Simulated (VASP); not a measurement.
A run of VASP 6.6.1 is set up as follows.

Contents of INCAR:

```
SYSTEM = Mg2PbN2
ALGO = Normal ; EDIFF = 1E-6
ENCUT = 600 ; GGA = PE
GGA_COMPAT = .FALSE. ; ISIF = 2
ISMEAR = -1 ; LASPH = .TRUE.
LCHARG = .FALSE. ; LREAL = .FALSE.
LWAVE = .FALSE. ; NBANDS = 22
NELM = 120 ; PREC = Accurate
SIGMA = 0.05
```

The input KPOINTS:

```
k-points
0
G
  7 7 4
  0 0 0
```

POSCAR

```
Mg2PbN2
1.0
    3.6268635271      0.0000000000      0.0000000000
   -1.8134317635      3.1409559505      0.0000000000
    0.0000000000      0.0000000000      6.6972098400
Pb Mg N
1 2 2
Direct
    0.0000000000      0.0000000000      0.5000000000
    0.3333333333      0.6666666667      0.8612240000
    0.6666666667      0.3333333333      0.1387760000
    0.3333333333      0.6666666667      0.2025450000
    0.6666666667      0.3333333333      0.7974550000
```

Potentials or basis: VASP PAW PBE potentials, release 64 (Pb_d, Mg, N).

Command:

```sh
$ cat potpaw_PBE.64/Pb_d/POTCAR potpaw_PBE.64/Mg/POTCAR potpaw_PBE.64/N/POTCAR > POTCAR
$ mpirun -np 1 vasp_std > vasp.out
```

Problem. What does it give for the pressure?

Solution. -2.1 GPa.

Problem. Predict the band gap on the k mesh.

Solution. 0.10 eV (least direct gap 0.26 eV).

Problem. What does it give for the largest force?

Solution. 0.063 eV/Å.

Stress tensor (GPa, compression positive):
```
-1.50  0.00  0.00
 0.00 -1.50  0.00
 0.00  0.00 -3.43
```

Caveat: the smearing spreads over this small gap; spin-orbit coupling is left out, which moves the levels of the heavy elements. A k mesh can miss the band edges.

Cost: the PBE single point behind this (5 atoms in its input) took 59 s of wall time on one MPI rank of Intel Xeon (Emerald Rapids). The host was shared with other jobs.
